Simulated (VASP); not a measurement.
Wanted: the native input for a VASP 6.6.1 run.

```yaml
Task: single point
Functional: PBEsol
Potentials_or_basis: VASP PAW PBE potentials, release 64 (Cr_pv)
Cutoff: 520 eV
k_mesh: 6 × 6 × 4
Occupations: gaussian, width 0.1 eV
Spin: no spin polarisation
Dipole_correction: no
Further_INCAR_settings: ALGO = Normal; EDIFF = 1e-07; NBANDS = 32
```

The structure of Cr lies in POSCAR:

```
Cr
1.0
    1.9713399451     -4.3032436092      0.0000000000
    1.9713399451      4.3032436092      0.0000000000
    0.0000000000      0.0000000000      2.7365159705
Cr
4
Direct
    0.1317563499      0.8682436501      0.0000412641
    0.6317563499      0.3682436501      0.4999587359
    0.8682436501      0.1317563499      0.9999587359
    0.3682436501      0.6317563499      0.5000412641
```

One way to write it, as run:

INCAR

```
SYSTEM = Cr
  ALGO = Normal
  EDIFF = 1E-7
  ENCUT = 520
  GGA = PS
  ISIF = 2
  ISMEAR = 0
  LASPH = .TRUE.
  LCHARG = .FALSE.
  LREAL = .FALSE.
  LWAVE = .FALSE.
  NBANDS = 32
  NELM = 60
  PREC = Accurate
  SIGMA = 0.1
```

KPOINTS

```
k-points
0
G
  6 6 4
  0 0 0
```

Potentials or basis: VASP PAW PBE potentials, release 64 (Cr_pv).

Command:

```bash
$ cat potpaw_PBE.64/Cr_pv/POTCAR > POTCAR
$ mpirun -np 1 vasp_std > vasp.out
```

It gave:

- Pressure: -0.2 GPa
- Largest force: 0.014 eV/Å
- Band gap on the k mesh: zero (band 24 reaches 11.47 eV, above the bottom of band 25 at 10.54 eV)

Caveat: the k points lie up to 0.57 Å⁻¹ apart; the PAW data sets were made with another functional, which shifts forces and pressure a little; the run has no spin polarisation.

Wall time 22 s on 1 thread of Intel(R) Xeon(R) 6975P-C (Granite Rapids), on a shared host, peak memory 0.18 GiB.
